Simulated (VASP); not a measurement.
# Mn2W (P1) in VASP: single point with PBE

Aim: the single point of Mn2W with PBE.

Everything below comes from runs of VASP 6.6.1. Logs are shortened: lines on timing, memory, paths and dates and some standing lists are left out, and cuts for length are marked.

### Step 1. The cell of the first run

The typed cell holds 3 atoms: a = 4.494 Å, b = 4.488 Å, c = 4.570 Å, α = 58.46°, β = 59.52°, γ = 54.79°.

### Step 2. Single point, PBE, collinear spin, ferrimagnetic start

INCAR

```
PREC     = Accurate       # precision mode
ENCUT    = 500            # plane-wave cutoff, eV
EDIFF    = 1E-6           # SCF threshold, eV
ISMEAR   = -1             # smearing method
SIGMA    = 0.15           # smearing width, eV
LREAL    = False          # projectors in reciprocal space
LASPH    = True           # aspherical terms in the spheres
NELM     = 200            # most SCF steps
ALGO     = Normal         # electronic algorithm
ISIF     = 2              # what is computed and relaxed
LWAVE    = False          # write WAVECAR
LCHARG   = False          # write CHGCAR
ISPIN    = 2              # spin polarisation
MAGMOM   = -4 5 5         # initial moments
LORBIT   = 11             # projections on sites
LMAXMIX  = 4              # l up to which the mixer works
GGA      = PE             # functional
NBANDS   = 31             # bands
GGA_COMPAT= False
```

KPOINTS

```
Automatic mesh
0
Gamma
  2 2 2
  0.5 0.5 0.5
```

POSCAR

```
Mn2W
1.0
   -3.0764400000      0.1498670000      3.2726250000
   -0.1798720000      3.0968960000      3.2426200000
   -3.2064050000      3.2568660000      0.0199020000
W Mn
1 2
Direct
    0.2214110000      0.9507180000      0.5633080000
    0.4430320000      1.1917950000      0.8129410000
    0.9890420000      1.5999820000      1.3175470000
```

Potentials or basis: VASP PAW PBE potentials, release 64 (W_sv, Mn_pv).

Run with:

```sh
$ cat potpaw_PBE.64/W_sv/POTCAR potpaw_PBE.64/Mn_pv/POTCAR > POTCAR
$ mpirun -np 1 vasp_std > vasp.out
```

OUTCAR:

```text
PREC = Accurate
   ENCUT = 500
   EDIFF = 1E-6
   ISMEAR = -1
   LREAL = False
   LASPH = True
   NELM = 200
   ISIF = 2
   ISPIN = 2
   LORBIT = 11
   GGA = PE

 ion  position               nearest neighbor table
   1  0.221  0.951  0.563-   3 2.26   2 2.66   2 2.67   3 2.70   2 2.75   2 2.80   3 2.83   3 3.12

   2  0.443  0.192  0.813-   1 2.66   1 2.67   1 2.75   1 2.80   3 2.86   3 2.95   3 3.12
   3  0.989  0.600  0.318-   1 2.26   1 2.70   1 2.83   2 2.86   2 2.95   2 3.12   1 3.12

  LATTYP: Found a triclinic cell.
 ALAT       =     7.8689710301
 B/A-ratio  =     0.5808135973
 C/A-ratio  =     0.8254627650
 COS(alpha) =     0.0086363049
 COS(beta)  =     0.4238673471
 COS(gamma) =     0.8704762846

  Lattice vectors:

 A1 = (   6.2828450000,  -3.4067330000,  -3.2925270000)
 A2 = (   3.2064050000,  -3.2568660000,  -0.0199020000)
 A3 = (   0.0499070000,   0.0101030000,  -6.4953430000)

Analysis of symmetry for initial positions (statically):
=====================================================================
 Subroutine PRICEL returns:
 Original cell was already a primitive cell.

 Routine SETGRP: Setting up the symmetry group for a
 triclinic supercell.

 Subroutine GETGRP returns: Found  1 space group operations
 (whereof  1 operations were pure point group operations)
 out of a pool of  2 trial point group operations.

The static configuration has the point symmetry C_1 .

Analysis of symmetry for dynamics (positions and initial velocities):
=====================================================================
 Subroutine PRICEL returns:
 Original cell was already a primitive cell.

 Routine SETGRP: Setting up the symmetry group for a
 triclinic supercell.

 Subroutine GETGRP returns: Found  1 space group operations
 (whereof  1 operations were pure point group operations)
 out of a pool of  2 trial point group operations.

The dynamic configuration has the point symmetry C_1 .

Analysis of structural, dynamic, and magnetic symmetry:
=====================================================================
 Subroutine PRICEL returns:
 Original cell was already a primitive cell.

 Routine SETGRP: Setting up the symmetry group for a
 triclinic supercell.

 Subroutine GETGRP returns: Found  1 space group operations
 (whereof  1 operations were pure point group operations)
 out of a pool of  2 trial point group operations.

The overall configuration has the point symmetry C_1 .

 Subroutine INISYM returns: Found  1 space group operations
 (whereof  1 operations are pure point group operations),
 and found     1 'primitive' translations

----------------------------------------------------------------------------------------

                                     Primitive cell

  volume of cell :      61.3220

  direct lattice vectors                    reciprocal lattice vectors
    -3.076440000  0.149867000  3.272625000    -0.171213293 -0.169491706  0.152377308
    -0.179872000  3.096896000  3.242620000     0.173763341  0.170120529  0.155556178
    -3.206405000  3.256866000  0.019902000    -0.157349971  0.153078336 -0.154927356

  length of vectors
     4.494109209  4.487505235  4.570405371     0.285061878  0.288673548  0.268690298

  position of ions in fractional coordinates (direct lattice)
     0.221411000  0.950718000  0.563308000
     0.443032000  0.191795000  0.812941000
     0.989042000  0.599982000  0.317547000

  ion indices of the primitive-cell ions
   primitive index   ion index
                 1           1
                 2           2
                 3           3

----------------------------------------------------------------------------------------

 KPOINTS: Automatic mesh

Automatic generation of k-mesh.
 Grid dimensions read from file:
 generate k-points for:    2    2    2

 Generating k-lattice:

  Cartesian coordinates                     Fractional coordinates (reciprocal lattice)
    -0.085606647 -0.084745853  0.076188654     0.500000000  0.000000000 -0.000000000
     0.086881670  0.085060264  0.077778089    -0.000000000  0.500000000 -0.000000000
    -0.078674986  0.076539168 -0.077463678     0.000000000  0.000000000  0.500000000

  Length of vectors
     0.142530939  0.144336774  0.134345149

  Shift w.r.t. Gamma in fractional coordinates (k-lattice)
     0.500000000  0.500000000  0.500000000

 Subroutine IBZKPT returns following result:
 ===========================================

 Found      4 irreducible k-points:

 Following reciprocal coordinates:
            Coordinates               Weight
  0.250000  0.250000  0.250000      2.000000
 -0.250000  0.250000  0.250000      2.000000
  0.250000 -0.250000  0.250000      2.000000
 -0.250000 -0.250000  0.250000      2.000000
   k-points           NKPTS =      4   k-points in BZ     NKDIM =      4   number of bands    NBANDS=     31
   number of dos      NEDOS =    301   number of ions     NIONS =      3
   total plane-waves  NPLWV =  46656
   dimension x,y,z NGX =    36 NGY =   36 NGZ =   36
   dimension x,y,z NGXF=    72 NGYF=   72 NGZF=   72
   ions per type =               1   2
   NGX,Y,Z   is equivalent  to a cutoff of  13.32, 13.34, 13.09 a.u.
   NGXF,Y,Z  is equivalent  to a cutoff of  26.63, 26.67, 26.19 a.u.
 SYSTEM =  unknown system
   PREC   = accura    normal or accurate (medium, high low for compatibility)
   ISTART =      0    job   : 0-new  1-cont  2-samecut
   ICHARG =      2    charge: 1-file 2-atom 10-const
   ISPIN  =      2    spin polarized calculation?
   LNONCOLLINEAR =      F non collinear calculations
   LSORBIT =      F    spin-orbit coupling
   LASPH  =      T    aspherical Exc in radial PAW
   ENCUT  =  500.0 eV  36.75 Ry    6.06 a.u.   8.19  8.18  8.33*2*pi/ulx,y,z
   NELM   =    200;   NELMIN=  2; NELMDL= -5     # of ELM steps
   EDIFF  = 0.1E-05   stopping-criterion for ELM
   LREAL  =      F    real-space projection
   EDIFFG = 0.1E-04   stopping-criterion for IOM
   NSW    =      0    number of steps for IOM
   IBRION =     -1    ionic relax: 0-MD 1-quasi-New 2-CG
   NFREE  =      0    steps in history (QN), initial steepest desc. (CG)
   ISIF   =      2    stress and relaxation
   ISYM   =      2    0-nonsym 1-usesym 2-fastsym
   POTIM  = 0.5000    time-step for ionic-motion
   TEBEG  =    0.0;   TEEND  =   0.0 temperature during run
   PSTRESS=    0.0 pullay stress
   NELECT =      40.0000    total number of electrons
   NUPDOWN=      -1.0000    fix difference up-down
   EMIN   =  10.00;   EMAX   =-10.00  energy-range for DOS
   EFERMI =   0.00;   METHOD = LEGACY
   ISMEAR =    -1;   SIGMA  =   0.15  broadening in eV -4-tet -1-fermi 0-gaus
   EFERMI_NEDOS =   21; number of points for ismear=-14 and -15
   IALGO  =     38    algorithm
   IMIX   =      4    mixing-type and parameters
     AMIX     =   0.40;   BMIX     =  1.00
     AMIX_MAG =   1.60;   BMIX_MAG =  1.00
  volume/ion in A,a.u.               =      20.44       137.94
  Fermi-wavevector in a.u.,A,eV,Ry     =   1.419785  2.683005 27.426493  2.015790
  Thomas-Fermi vector in A             =   2.540769
   LORBIT       =     11    0 simple, 1 ext, 2 COOP (PROOUT), +10 PAW based schemes
   GGA     = PE    functional components
   LHFCALC =     F    Hartree Fock is set to
   AEXX    =    0.0000 exact exchange contribution
   IVDW    =     0    specifies the selected vdW correction
   LEPSILON=     F    determine dielectric tensor
   LRPA    =     F    only Hartree local field effects (RPA)
 spin polarized calculation
  energy-cutoff  :      500.00
  volume of cell :       61.32
 maximum number of plane-waves:      1565
 NGX is ok and might be reduce to    36

 number of electron      39.9999998 magnetization       4.2683897

 Free energy of the ion-electron system (eV)
  ---------------------------------------------------
  ext. energy  EPLUGINS =         0.00000000
  ---------------------------------------------------
  free energy    TOTEN  =       -27.40073430 eV

  energy without entropy =      -27.17884830  energy(sigma->0) =      -27.28979130

 E-fermi :   5.2654     XC(G=0): -10.8490

 val. band max:        5.2431641070   @ k =  -0.2500   0.2500   0.2500
 cond. band min:       5.3817327447   @ k =   0.2500  -0.2500   0.2500
 fundamental gap:      0.1385686377
 Fermi energy:         5.2653571041

 spin component 1

 k-point     1 :       0.2500    0.2500    0.2500
  band No.  band energies     occupation
      1     -68.3479      1.00000
      2     -44.4584      1.00000
      3     -44.4421      1.00000
      4     -44.3444      1.00000
      5     -44.0169      1.00000
      6     -43.9629      1.00000
[... 23 lines left out ...]
     30      13.5798      0.00000
     31      13.8686      0.00000
[... 70 lines left out ...]
  band No.  band energies     occupation
      1     -68.3481      1.00000
      2     -44.4586      1.00000
      3     -44.4423      1.00000
      4     -44.3450      1.00000
      5     -44.0156      1.00000
      6     -43.9633      1.00000
[... 23 lines left out ...]
     30      13.6582      0.00000
     31      14.2874      0.00000
 Fermi energy:         5.2653571041

 spin component 2

 k-point     1 :       0.2500    0.2500    0.2500
  band No.  band energies     occupation
      1     -68.9532      1.00000
      2     -41.5051      1.00000
      3     -41.1923      1.00000
      4     -41.0923      1.00000
      5     -41.0596      1.00000
      6     -41.0174      1.00000
[... 23 lines left out ...]
     30      14.0847      0.00000
     31      14.2815      0.00000
[... 71 lines left out ...]
      1     -68.9533      1.00000
      2     -41.5035      1.00000
      3     -41.1935      1.00000
      4     -41.0933      1.00000
      5     -41.0586      1.00000
      6     -41.0178      1.00000
[... 23 lines left out ...]
     30      14.1162      0.00000
     31      14.6866      0.00000

------------------------ aborting loop because EDIFF is reached ----------------------------------------

  FORCE on cell =-STRESS in cart. coord.  units (eV):
  Direction    XX          YY          ZZ          XY          YZ          ZX
  --------------------------------------------------------------------------------------
  -------------------------------------------------------------------------------------
  Total       -5.7074430     -4.7520456     -5.8043503      0.7532417      1.0856917      0.6189344
  in kB     -149.1199451   -124.1580141   -151.6518703     19.6801561     28.3661675     16.1710705
  external PRESSURE =    -141.6432765 kB  Pullay stress =       0.0000000 kB

 VOLUME and BASIS-vectors are now :
 -----------------------------------------------------------------------------
  energy-cutoff  :      500.00
  volume of cell :       61.32
      direct lattice vectors                 reciprocal lattice vectors
    -3.076440000  0.149867000  3.272625000    -0.171213293 -0.169491706  0.152377308
    -0.179872000  3.096896000  3.242620000     0.173763341  0.170120529  0.155556178
    -3.206405000  3.256866000  0.019902000    -0.157349971  0.153078336 -0.154927356

 POSITION                                       TOTAL-FORCE (eV/Angst)
 -----------------------------------------------------------------------------------
     -2.65836      4.81208      3.81862        -0.556947     -1.108852     -0.852880
     -4.00408      3.30800      2.08798        -0.494647     -0.238130      0.039095
     -4.16883      3.04051      5.18860         1.051594      1.346982      0.813785
 -----------------------------------------------------------------------------------
    total drift:                                0.000334     -0.000551     -0.000015

  FREE ENERGIE OF THE ION-ELECTRON SYSTEM (eV)
  ---------------------------------------------------
  free  energy   TOTEN  =       -27.4007342989 eV

  energy  without entropy=      -27.1788482992  energy(sigma->0) =      -27.28979130

 total charge

# of ion       s       p       d       tot
------------------------------------------
    1        2.450   6.176   3.307  11.933
    2        0.351   6.192   4.930  11.473
    3        0.366   6.196   5.068  11.630
--------------------------------------------------
tot          3.166  18.564  13.305  35.036

 magnetization (x)

# of ion       s       p       d       tot
------------------------------------------
    1       -0.073  -0.010  -1.299  -1.382
    2        0.038  -0.004   3.151   3.185
    3        0.012  -0.010   2.537   2.538
--------------------------------------------------
tot         -0.023  -0.025   4.389   4.341
```

Wall time 38 s (1 thread of Intel Xeon 8481C, shared host); peak memory 0.23 GiB.

What came out:

```
Free energy                                           : -27.4007 eV
Pressure                                              : -14.2 GPa
Largest force                                         : 1.893 eV/Å
Net moment                                            : 4.27 μB per cell
Site moments                                          : W -1.38; Mn +3.19, +2.54 μB
Valence electrons inside the program's atomic spheres : W 11.93; Mn 11.47, 11.63
```

Forces on the atoms (eV/Å):
```
W   -0.557 -1.109 -0.853
Mn  -0.495 -0.238  0.039
Mn   1.052  1.347  0.814
```

Stress tensor (GPa, compression positive):
```
-14.91   1.97   1.62
  1.97 -12.42   2.84
  1.62   2.84 -15.17
```

Levels at points of the mesh, in eV from the Fermi level:
Spin up:
```
           k point  band 20  band 21  band 22  band 23  band 24  band 25
(0.25, 0.25, 0.25)    -1.48    -1.27    -0.94     0.18     0.73     1.79
```
Spin down:
| k point | band 15 | band 16 | band 17 | band 18 | band 19 | band 20 | band 21 | band 22 |
| --- | --- | --- | --- | --- | --- | --- | --- | --- |
| (0.25, 0.25, 0.25) | -1.74 | -1.42 | -0.84 | -0.37 | 0.16 | 0.85 | 1.29 | 1.47 |

Caveat: the k points lie up to 0.91 Å⁻¹ apart, too coarse for converged energies, forces and pressures; spin-orbit coupling is left out, which moves the levels of the heavy elements; forces of over 1 eV/Å act on the atoms, so gaps and moduli don't describe the material at rest.
